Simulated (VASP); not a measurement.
Write the native input for VASP 6.6.1 that does the following.

- Task: single point
- Functional: LDA
- Potentials or basis: VASP PAW LDA potentials, release 64 (Bi_d, O)
- Cutoff: 600 eV
- k mesh: 8 × 8 × 8
- Occupations: fermi-dirac, width 0.05 eV
- Spin: no spin polarisation
- Dipole correction: no
- Further INCAR settings: ALGO = Normal; EDIFF = 1e-06; NBANDS = 18

The structure of BiO lies in POSCAR:

```
BiO
1.0
    1.9633076873      1.1335162217      3.0445998678
   -1.9633076873      1.1335162217      3.0445998678
    0.0000000000     -2.2670324435      3.0445998678
Bi O
1 1
Direct
    0.0071320305      0.0071320305      0.0071320305
    0.2678679695      0.2678679695      0.2678679695
```

These files were run (other wordings do the same):

INCAR

```
SYSTEM = BiO
PREC = Accurate
ENCUT = 600
EDIFF = 1E-6
ISMEAR = -1
SIGMA = 0.05
LREAL = .FALSE.
LASPH = .TRUE.
NELM = 120
ALGO = Normal
ISIF = 2
LWAVE = .FALSE.
LCHARG = .FALSE.
GGA = CA
NBANDS = 18
GGA_COMPAT = .FALSE.
```

KPOINTS

```
Automatic mesh
0
G
  8 8 8
  0 0 0
```

Potentials or basis: VASP PAW LDA potentials, release 64 (Bi_d, O).

Run with:

```console
$ cat potpaw_LDA.64/Bi_d/POTCAR potpaw_LDA.64/O/POTCAR > POTCAR
$ mpirun -np 1 vasp_std > vasp.out
```

Results of the run:

- Pressure: 0.2 GPa

Caveat: an odd number of electrons without spin polarisation forces a metal; a magnetic or distorted state may lie lower.

Run time: 93 s on 1 thread of Intel Xeon 8259CL, with other jobs on the host, peak memory 0.18 GiB.
